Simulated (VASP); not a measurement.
# Sc (Fm-3m) in VASP: notebook

Sc is run at these levels: PBE; tasks: single point.

Program: VASP 6.6.1. These are calculated values, not measurements. Logs are shortened: lines on timing, memory, paths and dates and some standing lists are left out, and cuts for length are marked.

## Step 1: The cell of the first run

Symmetry: Fm-3m, No. 225, cubic system. Conventional cell: a = 4.851 Å, b = 4.851 Å, c = 4.851 Å, α = 90.00°, β = 90.00°, γ = 90.00°. Sc (site symmetry m-3m) has 12 Sc at 3.43 Å within 4.5 Å.

This isn't the form of Sc at room conditions, which is hcp.

## Step 2: Single point, PBE, collinear spin, zero start

The input, INCAR:

```
PREC = Accurate
ENCUT = 500
EDIFF = 1E-6
ISMEAR = -1
SIGMA = 0.1
LREAL = False
LASPH = True
NELM = 200
ALGO = Normal
ISIF = 2
LWAVE = False
LCHARG = False
ISPIN = 2
MAGMOM = 0
LORBIT = 11
LMAXMIX = 4
GGA = PE
NBANDS = 16
GGA_COMPAT = False
```

The input, KPOINTS:

```
regular mesh
0
Gamma
  8 8 8
```

The input, POSCAR:

```
Sc
1.0
    0.0000000000      2.4254240000      2.4254240000
    2.4254240000      0.0000000000      2.4254240000
    2.4254240000      2.4254240000      0.0000000000
Sc
1
Direct
    0.0000000000      0.0000000000      0.0000000000
```

Potentials or basis: VASP PAW PBE potentials, release 64 (Sc_sv).

Started as:

```sh
> cat potpaw_PBE.64/Sc_sv/POTCAR > POTCAR
> mpirun -np 1 vasp_std > vasp.out
```

OUTCAR:

```text
PREC = Accurate
   ENCUT = 500
   EDIFF = 1E-6
   ISMEAR = -1
   LREAL = False
   LASPH = True
   NELM = 200
   ISIF = 2
   ISPIN = 2
   LORBIT = 11
   GGA = PE

 ion  position               nearest neighbor table
   1  0.000  0.000  0.000-

  LATTYP: Found a face centered cubic cell.
 ALAT       =     4.8508480000

  Lattice vectors:

 A1 = (   0.0000000000,   2.4254240000,   2.4254240000)
 A2 = (   2.4254240000,   0.0000000000,   2.4254240000)
 A3 = (   2.4254240000,   2.4254240000,   0.0000000000)

Analysis of symmetry for initial positions (statically):
=====================================================================
 Subroutine PRICEL returns:
 Original cell was already a primitive cell.

 Routine SETGRP: Setting up the symmetry group for a
 face centered cubic supercell.

 Subroutine GETGRP returns: Found 48 space group operations
 (whereof 48 operations were pure point group operations)
 out of a pool of 48 trial point group operations.

The static configuration has the point symmetry O_h .

Analysis of symmetry for dynamics (positions and initial velocities):
=====================================================================
 Subroutine PRICEL returns:
 Original cell was already a primitive cell.

 Routine SETGRP: Setting up the symmetry group for a
 face centered cubic supercell.

 Subroutine GETGRP returns: Found 48 space group operations
 (whereof 48 operations were pure point group operations)
 out of a pool of 48 trial point group operations.

The dynamic configuration has the point symmetry O_h .

Analysis of structural, dynamic, and magnetic symmetry:
=====================================================================
 Subroutine PRICEL returns:
 Original cell was already a primitive cell.

 Routine SETGRP: Setting up the symmetry group for a
 face centered cubic supercell.

 Subroutine GETGRP returns: Found 48 space group operations
 (whereof 48 operations were pure point group operations)
 out of a pool of 48 trial point group operations.

The overall configuration has the point symmetry O_h .

 Subroutine INISYM returns: Found 48 space group operations
 (whereof 48 operations are pure point group operations),
 and found     1 'primitive' translations

----------------------------------------------------------------------------------------

                                     Primitive cell

  volume of cell :      28.5360

  direct lattice vectors                    reciprocal lattice vectors
     0.000000000  2.425424000  2.425424000    -0.206149523  0.206149523  0.206149523
[... 101 lines left out ...]
   IALGO  =     38    algorithm
   IMIX   =      4    mixing-type and parameters
     AMIX     =   0.40;   BMIX     =  1.00
     AMIX_MAG =   1.60;   BMIX_MAG =  1.00
  volume/ion in A,a.u.               =      28.54       192.57
  Fermi-wavevector in a.u.,A,eV,Ry     =   1.191447  2.251508 19.314095  1.419546
  Thomas-Fermi vector in A             =   2.327508
   LORBIT       =     11    0 simple, 1 ext, 2 COOP (PROOUT), +10 PAW based schemes
   GGA     = PE    functional components
   LHFCALC =     F    Hartree Fock is set to
   AEXX    =    0.0000 exact exchange contribution
   IVDW    =     0    specifies the selected vdW correction
   LEPSILON=     F    determine dielectric tensor
   LRPA    =     F    only Hartree local field effects (RPA)
 spin polarized calculation
  energy-cutoff  :      500.00
  volume of cell :       28.54
 maximum number of plane-waves:       740
 NGX is ok and might be reduce to    28

 number of electron      10.9999999 magnetization       0.0000053

 number of electron      10.9999999 magnetization      -0.0000170

 Free energy of the ion-electron system (eV)
  ---------------------------------------------------
  ext. energy  EPLUGINS =         0.00000000
  ---------------------------------------------------
  free energy    TOTEN  =        -6.15964739 eV

  energy without entropy =       -6.08469475  energy(sigma->0) =       -6.12217107

 E-fermi :   2.9275     XC(G=0):  -9.3082

 val. band max:        2.8238568131   @ k =   0.5000   0.1250   0.0000
 cond. band min:       2.9454651419   @ k =   0.5000   0.0000   0.0000
 fundamental gap:      0.1216083287
 Fermi energy:         2.9274880460

 spin component 1

 k-point     1 :       0.0000    0.0000    0.0000
  band No.  band energies     occupation
      1     -46.9126      1.00000
      2     -25.3900      1.00000
      3     -25.3900      1.00000
      4     -25.3900      1.00000
      5      -1.9647      1.00000
      6       4.2923      0.00000
[... 435 lines left out ...]
      5       2.0767      0.99980
      6       2.6127      0.95883
[... 8 lines left out ...]
     15      19.6105      0.00000
     16      22.6635      0.00000

 [... further k-points ...]

 spin component 2

 k-point     1 :       0.0000    0.0000    0.0000
  band No.  band energies     occupation
      1     -46.9126      1.00000
      2     -25.3900      1.00000
      3     -25.3900      1.00000
      4     -25.3900      1.00000
      5      -1.9647      1.00000
      6       4.2923      0.00000
[... 435 lines left out ...]
      5       2.0767      0.99980
      6       2.6127      0.95884
[... 8 lines left out ...]
     15      19.6105      0.00000
     16      22.6635      0.00000

 [... further k-points ...]

------------------------ aborting loop because EDIFF is reached ----------------------------------------

  FORCE on cell =-STRESS in cart. coord.  units (eV):
  Direction    XX          YY          ZZ          XY          YZ          ZX
  --------------------------------------------------------------------------------------
  -------------------------------------------------------------------------------------
  Total       -1.0228983     -1.0228983     -1.0228983      0.0000000     -0.0000000      0.0000000
  in kB      -57.4314806    -57.4314806    -57.4314806      0.0000000     -0.0000000      0.0000000
  external PRESSURE =     -57.4314806 kB  Pullay stress =       0.0000000 kB

 VOLUME and BASIS-vectors are now :
 -----------------------------------------------------------------------------
  energy-cutoff  :      500.00
  volume of cell :       28.54
      direct lattice vectors                 reciprocal lattice vectors
     0.000000000  2.425424000  2.425424000    -0.206149523  0.206149523  0.206149523
     2.425424000  0.000000000  2.425424000     0.206149523 -0.206149523  0.206149523
     2.425424000  2.425424000  0.000000000     0.206149523  0.206149523 -0.206149523

 POSITION                                       TOTAL-FORCE (eV/Angst)
 -----------------------------------------------------------------------------------
      0.00000      0.00000      0.00000         0.000000      0.000000      0.000000
 -----------------------------------------------------------------------------------
    total drift:                               -0.000000     -0.000000     -0.000000

  FREE ENERGIE OF THE ION-ELECTRON SYSTEM (eV)
  ---------------------------------------------------
  free  energy   TOTEN  =        -6.1596473856 eV

  energy  without entropy=       -6.0846947474  energy(sigma->0) =       -6.12217107

 total charge

# of ion       s       p       d       tot
------------------------------------------
    1        2.251   6.081   0.925   9.257

 magnetization (x)

# of ion       s       p       d       tot
------------------------------------------
    1        0.000  -0.000  -0.000  -0.000
```

OSZICAR:

```text
N       E                     dE             d eps       ncg     rms          rms(c)
DAV:   1     0.739201482942E+02    0.73920E+02   -0.46100E+03  1872   0.624E+02
DAV:   2    -0.565927538539E+01   -0.79579E+02   -0.77518E+02  1880   0.215E+02
DAV:   3    -0.695827609810E+01   -0.12990E+01   -0.12965E+01  2488   0.349E+01
DAV:   4    -0.698001534294E+01   -0.21739E-01   -0.21739E-01  1944   0.387E+00
DAV:   5    -0.698064590893E+01   -0.63057E-03   -0.63056E-03  2968   0.768E-01    0.483E+00
DAV:   6    -0.625164080039E+01    0.72901E+00   -0.60195E-01  2408   0.109E+01    0.142E+00
DAV:   7    -0.616589203662E+01    0.85749E-01   -0.12208E-01  2872   0.439E+00    0.702E-01
DAV:   8    -0.616173914509E+01    0.41529E-02   -0.22356E-02  2024   0.192E+00    0.250E-01
DAV:   9    -0.615968071931E+01    0.20584E-02   -0.37495E-03  2312   0.870E-01    0.434E-02
DAV:  10    -0.615965224872E+01    0.28471E-04   -0.19657E-04  2808   0.166E-01    0.141E-02
DAV:  11    -0.615964719494E+01    0.50538E-05   -0.82923E-06  2624   0.385E-02    0.258E-03
DAV:  12    -0.615964738559E+01   -0.19064E-06   -0.16350E-07  1208   0.392E-03
   1 F= -.61596474E+01 E0= -.61221711E+01  d E =-.749526E-01  mag=    -0.0000
```

Wall time 45 s (1 thread of Intel Xeon 8259CL, shared host); peak memory 0.18 GiB.

What came out:

- Free energy: -6.1596 eV
- Pressure: -5.7 GPa
- Net moment: 0.00 μB per cell
- Valence electrons inside the program's atomic spheres: Sc 9.26

Caveat: the cell stands under tension; no moment was typed at the start, so none could form.

## Step 3: Single point, PBE, collinear spin, zero start

The input, INCAR:

```
SYSTEM = Sc
PREC     = Accurate       ! precision mode
ENCUT    = 500            ! plane-wave cutoff, eV
EDIFF    = 1E-6           ! SCF threshold, eV
ISMEAR   = -1             ! smearing method
SIGMA    = 0.1            ! smearing width, eV
LREAL    = .False.        ! projectors in reciprocal space
LASPH    = .True.         ! aspherical terms in the spheres
NELM     = 200            ! most SCF steps
ALGO     = Normal         ! electronic algorithm
ISIF     = 2              ! what is computed and relaxed
LWAVE    = .False.        ! write WAVECAR
LCHARG   = .True.         ! write CHGCAR
ISPIN    = 2              ! spin polarisation
MAGMOM   = 0              ! initial moments
LORBIT   = 11             ! projections on sites
LMAXMIX  = 4              ! l up to which the mixer works
GGA      = PE             ! functional
LELF     = .True.         ! ELF
LVHAR    = .True.       
NBANDS   = 16             ! bands
GGA_COMPAT= .False.
```

The input, KPOINTS:

```
Automatic mesh
0
Gamma
  8 8 8
  0 0 0
```

POSCAR is that of step 2.

Potentials or basis: VASP PAW PBE potentials, release 64 (Sc_sv).

Started as:

```sh
> cat potpaw_PBE.64/Sc_sv/POTCAR > POTCAR
> mpirun -np 1 vasp_std > vasp.out
```

It took 57 s on 1 thread of Intel Xeon 8259CL, shared host; peak memory 0.18 GiB.

Results (log left out):

- Free energy: -6.1596 eV
- Pressure: -5.7 GPa
- Net moment: 0.00 μB per cell
- Valence electrons inside the program's atomic spheres: Sc 9.26

Levels at points of the mesh, in eV from the Fermi level:
Spin up:
| k point | band 1 | band 2 | band 3 | band 4 | band 5 | band 6 | band 7 | band 8 | band 9 | band 10 |
| --- | --- | --- | --- | --- | --- | --- | --- | --- | --- | --- |
| (0.00, 0.00, 0.00) | -49.84 | -28.32 | -28.32 | -28.32 | -4.89 | 1.36 | 1.36 | 1.36 | 2.49 | 2.49 |
| (0.50, 0.00, 0.00) | -49.81 | -28.55 | -28.35 | -28.35 | -1.62 | 0.02 | 1.29 | 1.29 | 3.21 | 3.21 |
| (0.50, 0.50, 0.00) | -49.80 | -28.54 | -28.40 | -28.40 | -1.26 | -0.46 | 1.49 | 3.21 | 3.40 | 3.40 |
Spin down:
```
           k point  band 3  band 4  band 5  band 6  band 7  band 8
(0.00, 0.00, 0.00)  -28.32  -28.32   -4.89    1.36    1.36    1.36
(0.50, 0.00, 0.00)  -28.35  -28.35   -1.62    0.02    1.29    1.29
(0.50, 0.50, 0.00)  -28.40  -28.40   -1.26   -0.46    1.49    3.21
```

Caveat: the cell stands under tension; no moment was typed at the start, so none could form.
